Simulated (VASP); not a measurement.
A run of VASP 6.6.1:

File INCAR:

```
SYSTEM = TiSi4Ni3
ALGO = Normal
EDIFF = 1E-6
EDIFFG = -0.01
ENCUT = 600
GGA = PE
IBRION = 2
ISIF = 3
ISMEAR = 0
LASPH = .True.
LCHARG = .False.
LREAL = .False.
LWAVE = .False.
NELM = 100
NSW = 100
PREC = Accurate
SIGMA = 0.1
```

KPOINTS

```
k-points
0
Gamma
  10 8 8
  0 0 0
```

The input POSCAR:

```
TiSi4Ni3
1.0
    3.7327352162      0.0000000000      0.0000000000
    0.0000000000      5.8002521240      0.0000000000
    0.0000000000      0.0000000000      4.7568070900
Ti Si Ni
1 4 3
Direct
    0.0000000000      0.5000000000      0.0256698539
    0.0000000000      0.7399584615      0.5480242852
    0.0000000000      0.2600415385      0.5480242852
    0.5000000000      0.2061979523      0.1405210826
    0.5000000000      0.7938020477      0.1405210826
    0.5000000000      0.5000000000      0.4980785373
    0.5000000000      0.0000000000      0.5736892129
    0.0000000000      0.0000000000      0.9314716602
```

Potentials or basis: VASP PAW PBE potentials, release 64 (Ti_sv, Si, Ni).

The run is started by

```sh
$ cat potpaw_PBE.64/Ti_sv/POTCAR potpaw_PBE.64/Si/POTCAR potpaw_PBE.64/Ni/POTCAR > POTCAR
$ mpirun -np 1 vasp_std > vasp.out
```

Hardware: 1 thread of Intel(R) Xeon(R) 6975P-C (Granite Rapids) (shared host).

Question: Estimate the wall time of this run.

Answer: It took 40 min on 1 thread of Intel(R) Xeon(R) 6975P-C (Granite Rapids), with other jobs on the host, peak memory 0.68 GiB. Counts: scf iterations 102, k points 150, ion steps 13.
